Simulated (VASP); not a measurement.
Here is a VASP 6.6.1 calculation.

INCAR

```
SYSTEM = MgB2
  PREC = Accurate
  ENCUT = 520
  EDIFF = 1E-8
  ISMEAR = -1
  SIGMA = 0.05
  LREAL = .FALSE.
  LASPH = .TRUE.
  NELM = 120
  ALGO = Normal
  ISIF = 2
  LWAVE = .FALSE.
  LCHARG = .FALSE.
  GGA = PS
  LEFG = .TRUE.
  NBANDS = 11
  GGA_COMPAT = .FALSE.
```

Contents of KPOINTS:

```
regular mesh
0
G
  10 10 8
  0 0 0
```

Contents of POSCAR:

```
MgB2
1.0
    3.0850000000      0.0000000000      0.0000000000
   -1.5425000000      2.6716883707      0.0000000000
    0.0000000000      0.0000000000      3.5230000000
Mg B
1 2
Direct
    0.0000000000      0.0000000000      0.0000000000
    0.3333333333      0.6666666667      0.5000000000
    0.6666666667      0.3333333333      0.5000000000
```

Potentials or basis: VASP PAW PBE potentials, release 64 (Mg, B).

The run is started by

```sh
$ cat potpaw_PBE.64/Mg/POTCAR potpaw_PBE.64/B/POTCAR > POTCAR
$ mpirun -np 1 vasp_std > vasp.out
```

(1) What does it give for the pressure?

(2) Predict the band gap on the k mesh.

Results:

(1) -3.0 GPa.

(2) zero (bands 4 and 5 overlap by 2.47 eV).

Caveat: the cell stands under tension; without QUAD_EFG the Cq values of the log hold for a quadrupole moment of 1 mb, not for the nuclei; the PAW data sets were made with another functional, which shifts forces and pressure a little.

Timing: the VASP run behind this (3 atoms in its input) needed 19 s on one MPI rank of Intel Xeon 8481C. The host was shared, so the time is rough.
